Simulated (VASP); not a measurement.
GeS: relaxation of cell and atoms with PBE+D4

The system is GeS.

```
Ge S
1.0
    10.67868    0.00000    0.00000
     0.00000    3.68487    0.00000
     0.00000    0.00000    4.35083
Ge S
4 4
Direct
  0.12495 0.25000 0.13304
  0.37505 0.75000 0.63304
  0.62495 0.25000 0.36696
  0.87505 0.75000 0.86696
  0.84909 0.25000 0.49699
  0.65091 0.75000 0.99699
  0.34909 0.25000 0.00301
  0.15091 0.75000 0.50301
```

```json
{"Program": "VASP 6.6.1", "Task": "relaxation of cell and atoms", "Functional": "PBE", "Dispersion": "D4", "Potentials or basis": "VASP PAW PBE potentials, release 64 (Ge_d, S)", "Cutoff": "500 eV", "k mesh": "2 × 6 × 6", "Occupations": "fermi-dirac, width 0.02 eV", "Spin": "no spin polarisation", "Dipole correction": "no", "Further INCAR settings": "ALGO = Normal; EDIFF = 1e-07; IBRION = 2; EDIFFG = -0.005; NSW = 80; ISIF = 3"}
```

```
Relaxed volume                        : 20.02 Å³/atom
Relaxed cell                          : a = 10.395 Å, b = 3.668 Å, c = 4.202 Å, α = 90.00°, β = 90.00°, γ = 90.00°
Space group after relaxing (to 0.1 Å) : Pnma (No. 62)
Energy gained by relaxing             : 8.5 meV/atom
Ionic steps                           : 26
Pressure after relaxing               : 0.0 GPa
Largest force after relaxing          : 0.004 eV/Å
Band gap on the k mesh                : 0.97 eV (least direct gap 1.11 eV)
Dispersion energy per atom            : -0.393 eV
```

Forces in eV/Å, atoms in the order of the input:
```
Ge   0.003  0.000  0.000
Ge  -0.003  0.000  0.000
Ge   0.003  0.000  0.000
Ge  -0.003  0.000  0.000
S   -0.004  0.000  0.000
S    0.004  0.000  0.000
S   -0.004  0.000  0.000
S    0.004  0.000  0.000
```

Step by step:
```tsv
step	energy change (eV)	largest force (eV/Å)	pressure (GPa)	volume (Å³)
1	0.0000	0.0143	-1.66	171.20
2	-0.0290	0.2339	0.04	165.77
3	-0.0290	0.2298	0.01	165.86
4	-0.0415	0.1722	0.01	164.55
5	-0.0551	0.0670	0.19	160.91
6	-0.0626	0.0587	-0.14	160.83
7	-0.0642	0.0729	-0.36	160.77
8	-0.0642	0.0548	0.57	158.87
9	-0.0664	0.0251	0.11	159.81
10	-0.0668	0.0180	-0.02	160.16
11	-0.0668	0.0167	-0.04	160.23
12	-0.0669	0.0203	0.03	160.17
13	-0.0670	0.0252	0.08	160.14
14	-0.0670	0.0236	0.03	160.21
15	-0.0672	0.0192	-0.01	160.40
16	-0.0672	0.0108	-0.12	160.78
17	-0.0673	0.0151	-0.07	160.58
18	-0.0674	0.0130	-0.03	160.49
19	-0.0674	0.0205	0.03	160.37
20	-0.0676	0.0160	-0.03	160.39
21	-0.0676	0.0144	-0.04	160.41
22	-0.0676	0.0148	-0.10	160.44
23	-0.0676	0.0142	-0.06	160.43
24	-0.0677	0.0082	-0.02	160.31
25	-0.0678	0.0019	0.05	160.12
26	-0.0678	0.0037	0.01	160.19
```

Final structure:
```yaml
crystal:
  lattice:
    - [10.39499, 0.00000, 0.00000]
    - [0.00000, 3.66782, 0.00000]
    - [0.00000, 0.00000, 4.20152]
  atoms:
    - { symbol: Ge, position: [0.12071, 0.25000, 0.12077] }
    - { symbol: Ge, position: [0.37929, 0.75000, 0.62077] }
    - { symbol: Ge, position: [0.62071, 0.25000, 0.37923] }
    - { symbol: Ge, position: [0.87929, 0.75000, 0.87923] }
    - { symbol: S, position: [0.85146, 0.25000, 0.49789] }
    - { symbol: S, position: [0.64854, 0.75000, 0.99789] }
    - { symbol: S, position: [0.35146, 0.25000, 0.00211] }
    - { symbol: S, position: [0.14854, 0.75000, 0.50211] }
```

Levels at points of the mesh, in eV from the valence-band top:
```
           k point  band 36  band 37  band 38  band 39  band 40  band 41  band 42  band 43  band 44  band 45
(0.00, 0.00, 0.00)    -2.10    -1.71    -0.97    -0.87    -0.14     0.97     2.68     2.84     3.09     3.21
(0.50, 0.00, 0.00)    -2.23    -1.98    -1.98    -0.44    -0.44     2.47     2.47     2.66     2.66     3.99
(0.00, 0.50, 0.00)    -2.22    -1.36    -1.36    -1.11    -1.11     1.44     1.44     1.64     1.64     2.17
(0.50, 0.50, 0.00)    -2.53    -1.45    -1.45    -1.45    -1.45     1.81     1.81     1.81     1.81     2.51
(0.00, 0.00, 0.50)    -1.65    -0.91    -0.91    -0.20    -0.20     1.65     1.65     2.49     2.49     2.53
(0.50, 0.00, 0.50)    -2.23    -0.68    -0.68    -0.23    -0.23     1.59     1.59     2.43     2.43     2.56
(0.00, 0.50, 0.50)    -3.62    -2.35    -2.35    -1.51    -1.51     3.15     3.15     3.38     3.38     5.08
(0.50, 0.50, 0.50)    -4.27    -1.54    -1.54    -1.54    -1.54     2.79     2.79     2.79     2.79     5.05
```

Run time: 100 min on 1 thread of AMD EPYC 9755 128-Core Processor (shared host), peak memory 0.33 GiB.

A k mesh can miss the band edges.
